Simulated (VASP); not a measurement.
The system is BeSe.

```
Be Se
1.0
     0.00000    2.53500    2.53500
     2.53500    0.00000    2.53500
     2.53500    2.53500    0.00000
Be Se
1 1
Direct
  0.00000 0.00000 0.00000
  0.75000 0.75000 0.75000
```

* Program: VASP 6.6.1
* Task: relaxation of cell and atoms
* Functional: RPBE
* Potentials or basis: VASP PAW PBE potentials, release 64 (Be, Se)
* Cutoff: 600 eV
* k mesh: 6 × 6 × 6
* Occupations: gaussian, width 0.05 eV
* Spin: no spin polarisation

At the start: pressure 7.8 GPa; volume 16.29 Å³/atom.

**Question.** How do energy, volume and symmetry change on relaxing?

**Answer.** Over 3 steps the energy falls by 35.2 meV/atom and the volume is 17.85 Å³/atom (+9.6 %); space group F-43m (No. 216, to 0.1 Å) before and after.

The path:
```csv
step,energy change (eV),largest force (eV/Å),pressure (GPa),volume (Å³)
1,0.0000,0.0000,7.77,32.58
2,-0.0673,0.0000,-1.37,36.45
3,-0.0705,0.0000,0.03,35.70
```

Final structure:
```yaml
crystal:
  lattice:
    - [0.00000, 2.61356, 2.61356]
    - [2.61356, 0.00000, 2.61356]
    - [2.61356, 2.61356, 0.00000]
  atoms:
    - { symbol: Be, position: [0.00000, 0.00000, 0.00000] }
    - { symbol: Se, position: [0.75000, 0.75000, 0.75000] }
```

Caveat: the PAW data sets were made with another functional, which shifts forces and pressure a little.

Cost: the RPBE cell relaxation behind this (2 atoms in its input) took 41 s on one MPI rank of Intel Xeon 8259CL. Launch command: `mpirun -np 1 vasp_std > vasp.out`. The host was shared with other jobs.
